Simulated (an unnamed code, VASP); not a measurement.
# HfO2 in VASP and in the unnamed code

INCAR

```
SYSTEM = HfO2
  PREC = Accurate
  ENCUT = 520
  EDIFF = 1E-6
  ISMEAR = 0
  SIGMA = 0.02
  LREAL = .False.
  LASPH = .True.
  NELM = 120
  ALGO = Normal
  ISIF = 2
  LWAVE = .False.
  LCHARG = .False.
  LDIPOL = .True.
  IDIPOL = 3
  DIPOL = 0.5 0.5 0.500
  GGA = PE
  IVDW = 12
  NBANDS = 18
  GGA_COMPAT = .False.
  NELMDL = -8
```

File KPOINTS:

```
regular mesh
0
Gamma
  9 9 1
  0 0 0
```

POSCAR

```
HfO2
1.0
    2.9830000000      0.0000000000      0.0000000000
   -1.4915000000      2.5833537795      0.0000000000
    0.0000000000      0.0000000000     32.0000000000
Hf O
1 2
Direct
    0.0000000000      0.0000000000      0.5000000000
    0.3333333333      0.6666666667      0.5325312500
    0.6666666667      0.3333333333      0.4674687500
```

Input for the unnamed code:

```yaml
crystal:
  lattice:
    - [2.983, 0.0, 0.0]
    - [-1.4915, 2.5833537795, 0.0]
    - [0.0, 0.0, 32.0]
  atoms:
    - { symbol: Hf, position: [0.0, 0.0, 0.5] }
    - { symbol: O, position: [0.3333333333, 0.6666666667, 0.53253125] }
    - { symbol: O, position: [0.6666666667, 0.3333333333, 0.46746875] }
  periodic: [true, true, false]
basis:
  ecutwfc: 420
kpoints:
  mp_grid: { grid: [9, 9, 1] }
hamiltonian:
  xc: pbe
  pseudopotentials: { kind: paw, paw: { folder: soft_1 } }
  dispersion: d3bj
scf:
  occupations: { method: gaussian, width: 0.02 }
output:
  forces: true
  stress: true
  eigenvalues: true
```

Alike in both runs: task single point; functional PBE; dispersion D3(BJ); k mesh 9 × 9 × 1; occupations gaussian, width 0.02 eV; no spin polarisation.

|  | VASP | unnamed code |
| --- | --- | --- |
| version | VASP 6.6.1 | unnamed code |
| potentials or method | VASP PAW PBE potentials, release 64 (Hf_pv, O), cutoff 520 eV | scalar-relativistic, plane waves, PAW |
| valence electrons in the cell | 22 | 38 |

|  | VASP | unnamed code | unnamed code less VASP |
| --- | --- | --- | --- |
| gap on the k mesh at the Fermi level (eV) | 4.83 | 4.75 | -0.085 |
| least direct gap on the mesh (eV) | 5.23 | 5.18 | -0.050 |
| rms of the force components (eV/Å) | 0.513 | 0.638 | +0.1250 |

Atom by atom the forces differ by 0.125 eV/Å (rms over components). VASP's potentials hold 22 valence electrons a cell and the unnamed code's 38, so a difference there can come from the potentials and not from the codes.

Neither program's run includes spin-orbit coupling.

Run times:

- unnamed code: 4.9 s of wall time on 1 thread of an Arm Neoverse V2, started by `dft run input.yaml --threads 1 --pin off --max-ram 3072MiB --backend cpu --events-out ev --progress --plain --runs-dir out`.

Each run was timed once on a shared host, so it is rough. A run may also have computed things that aren't shown. The unnamed code was a development build.
